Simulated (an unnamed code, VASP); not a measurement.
Two plane-wave programs on CaO

Contents of INCAR:

```
SYSTEM = CaO
PREC     = Accurate       ! precision mode
ENCUT    = 520            ! plane-wave cutoff, eV
EDIFF    = 1E-6           ! SCF threshold, eV
ISMEAR   = 0              ! smearing method
SIGMA    = 0.05           ! smearing width, eV
LREAL    = .False.        ! projectors in reciprocal space
LASPH    = .True.         ! aspherical terms in the spheres
NELM     = 100            ! most SCF steps
ALGO     = Normal         ! electronic algorithm
ISIF     = 2              ! what is computed and relaxed
LWAVE    = .False.        ! write WAVECAR
LCHARG   = .False.        ! write CHGCAR
GGA      = PE             ! functional
NBANDS   = 24             ! bands
```

The input KPOINTS:

```
Automatic mesh
0
Gamma
  9 9 6
  0 0 0
```

Contents of POSCAR:

```
CaO
1.0
    3.8722165498      0.0000000000      0.0000000000
   -1.9361082749      3.3534379011      0.0000000000
    0.0000000000      0.0000000000      4.8566126101
Ca O
2 2
Direct
    0.3333333333      0.6666666667      0.7500000000
    0.6666666667      0.3333333333      0.2500000000
    0.3333333333      0.6666666667      0.2500000000
    0.6666666667      0.3333333333      0.7500000000
```

Input for the unnamed code:

```yaml
crystal:
  lattice:
    - [3.8722165498, 0.0, 0.0]
    - [-1.9361082749, 3.3534379011, 0.0]
    - [0.0, 0.0, 4.8566126101]
  atoms:
    - { symbol: Ca, position: [0.3333333333, 0.6666666667, 0.75] }
    - { symbol: Ca, position: [0.6666666667, 0.3333333333, 0.25] }
    - { symbol: O, position: [0.3333333333, 0.6666666667, 0.25] }
    - { symbol: O, position: [0.6666666667, 0.3333333333, 0.75] }
basis:
  ecutwfc: 420
kpoints:
  mp_grid: { grid: [9, 9, 6] }
hamiltonian:
  xc: pbe
scf:
  occupations: { method: gaussian, width: 0.05 }
output:
  forces: true
  stress: true
  eigenvalues: true
```

Change from the starting cell: strain -0.030 along x and y, +0.015 along z, atoms carried along.

Alike in both runs: task single point; functional PBE; k mesh 9 × 9 × 6; occupations gaussian, width 0.05 eV; no spin polarisation.

```csv
,VASP,unnamed code
version,VASP 6.6.1,unnamed code
potentials or method,"VASP PAW PBE potentials, release 64 (Ca_sv, O)","scalar-relativistic, plane waves, PAW"
plane-wave cutoff (eV),520,420
valence electrons in the cell,32,32
```

|  | VASP | unnamed code | unnamed code less VASP |
| --- | --- | --- | --- |
| gap on the k mesh at the Fermi level (eV) | 3.45 | 3.47 | +0.014 |
| least direct gap on the mesh (eV) | 3.45 | 3.47 | +0.014 |
| pressure (GPa) | 6.2 | 5.6 | -0.59 |
| traceless stress, the component that is largest in VASP (GPa) | -4.22 | -4.06 | +0.164 |
